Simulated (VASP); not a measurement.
Input of a VASP 6.6.1 run:

Contents of INCAR:

```
PREC = Accurate
ENCUT = 520
EDIFF = 1E-6
ISMEAR = -1
SIGMA = 0.1
LREAL = F
LASPH = T
NELM = 80
ALGO = Normal
ISIF = 2
LWAVE = F
LCHARG = F
GGA = CA
NBANDS = 15
```

File KPOINTS:

```
Automatic mesh
0
Gamma
  6 6 6
```

Contents of POSCAR:

```
LaAs
1.0
    0.0609300000      3.0083500000      3.0295100000
    3.0377100000     -0.0333200000      3.1237600000
    3.0708700000      3.1357700000     -0.0664800000
La As
1 1
Direct
    0.4880000000      0.5057300000      0.5221300000
    0.0231162940      0.9874756649      0.9825483021
```

Potentials or basis: VASP PAW LDA potentials, release 64 (La, As).

Command:

```console
$ cat potpaw_LDA.64/La/POTCAR potpaw_LDA.64/As/POTCAR > POTCAR
$ mpirun -np 1 vasp_std > vasp.out
```

Problem. What does it give for the pressure?

Solution. -2.0 GPa.

Problem. Estimate the band gap on the k mesh.

Solution. Zero (bands 8 and 9 overlap by 0.11 eV).

Problem. Predict the largest force.

Solution. 0.755 eV/Å.

Forces in eV/Å, atoms in the order of the input:
```
La  -0.745 -0.080  0.093
As   0.745  0.080 -0.093
```

Caveat: the stress differs along the axes, from -4 to 2 GPa; semilocal functionals underestimate gaps, and a narrow one can read as zero; spin-orbit coupling is left out, which moves the levels of the heavy elements.

Timing: the LDA single point behind this (2 atoms in its input) needed 65 s of wall time on one MPI rank of Intel Xeon 8259CL. The host was shared with other jobs.
